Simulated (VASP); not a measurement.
Runs of VASP 6.6.1 on TePb. The structure is that of space group Fm-3m (No. 225), or close to it. The cells are those of the table. 

| level | cell | k mesh | cutoff (eV) | gap on the mesh (eV) | pressure (GPa) |
| --- | --- | --- | --- | --- | --- |
| r2SCAN+D3(BJ) | a = 4.261 Å, angles 60.0°, 2 atoms | 10 × 10 × 10 | 550 | (a) | (b) |
| PBE+D3(BJ) | a = 4.575 Å, angles 60.0°, 2 atoms | 6 × 6 × 6 | 500 | 0.74 | -0.1 |
| r2SCAN+D3(BJ) | a = 4.399 Å, angles 60.0°, 2 atoms | 10 × 10 × 10 | 550 | 0.71 | 7.5 |
| r2SCAN+D3(BJ) | a = 4.331 Å, angles 60.0°, 2 atoms | 10 × 10 × 10 | 550 | 0.56 | 11.4 |
| r2SCAN+D3(BJ) | a = 4.464 Å, angles 60.0°, 2 atoms | 10 × 10 × 10 | 550 | 0.84 | (c) |
| r2SCAN+D3(BJ) | a = 4.528 Å, angles 60.0°, 2 atoms | 10 × 10 × 10 | 550 | 0.96 | 2.0 |

Alike in all rows: task single point; potentials or basis VASP PAW PBE potentials, release 64 (Te, Pb_d); no spin polarisation; smearing gaussian 0.05 eV.

Q: Fill in the values left out.

A: (a) 0.38; (b) 16.2; (c) 4.4.

Caveats: spin-orbit coupling is left out, which moves the levels of the heavy elements; the PAW data sets were made with another functional, which shifts forces and pressure a little (at least some runs); the cell stands under pressure (at least some runs).

A k mesh can miss the band edges, and the runs leave out spin-orbit coupling on Pb, Te.

Wall time of the runs with 2 atoms in the input: PBE+D3(BJ) single point, 16 s; r2SCAN+D3(BJ) single point (5 runs), 2.6 to 3.4 min each. They ran on one MPI rank of Intel Xeon (Emerald Rapids) or Intel Xeon 8481C. Launch command: `mpirun -np 1 vasp_std > vasp.out`. The times give a sense of scale, and aren't a controlled comparison. The hosts were shared with other jobs, which can slow a run.
